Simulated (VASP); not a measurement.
The system is RaCl2.

```xyz
3
Lattice="4.8073 0.0000 0.0000 -2.4037 4.1633 0.0000 0.0000 0.0000 7.7552" Properties=species:S:1:pos:R:3 pbc="T T T"
Ra    0.0000    0.0000    0.0000
Cl    0.0000    2.7755    1.9543
Cl    2.4037    1.3878    5.8009
```

- Program: VASP 6.6.1
- Task: relaxation of shape and atoms at fixed volume
- Functional: PBE
- Potentials or basis: VASP PAW PBE potentials, release 64 (Ra_sv, Cl)
- Cutoff: 600 eV
- k mesh: 6 × 6 × 4
- Occupations: gaussian, width 0.05 eV
- Spin: no spin polarisation

At the start: pressure -2.6 GPa; volume 51.74 Å³/atom.

Task: How do energy, volume and symmetry change on relaxing?

Result: Over 7 steps the energy falls by 190.2 meV/atom; space group P-3m1 (No. 164, to 0.1 Å) before and after.

The path:
```csv
step,energy change (eV),largest force (eV/Å),pressure (GPa),volume (Å³)
1,0.0000,1.1242,-2.61,155.21
2,-0.1828,0.9234,-2.39,155.21
3,-0.4174,0.4990,-2.09,155.21
4,-0.4305,0.4008,-1.97,155.21
5,-0.4826,0.3235,-1.71,155.21
6,-0.5686,0.0356,-0.36,155.21
7,-0.5707,0.0336,-0.03,155.21
```

Final structure:
```xyz
3
Lattice="4.9830 0.0000 0.0000 -2.4915 4.3154 0.0000 0.0000 0.0000 7.2181" Properties=species:S:1:pos:R:3 pbc="T T T"
Ra    0.0000    0.0000    0.0000
Cl    0.0000    2.8769    1.3561
Cl    2.4915    1.4385    5.8619
```

Caveat: this functional lacks dispersion, which binds layers or chains, so the pressure and a relaxed spacing across them are unreliable.

The PBE cell relaxation behind this (3 atoms in its input) took 3.2 min of wall time on one MPI rank of Intel Xeon 6975P-C (Granite Rapids). The command was `mpirun -np 1 vasp_std > vasp.out`. The host was shared, so the time is rough.
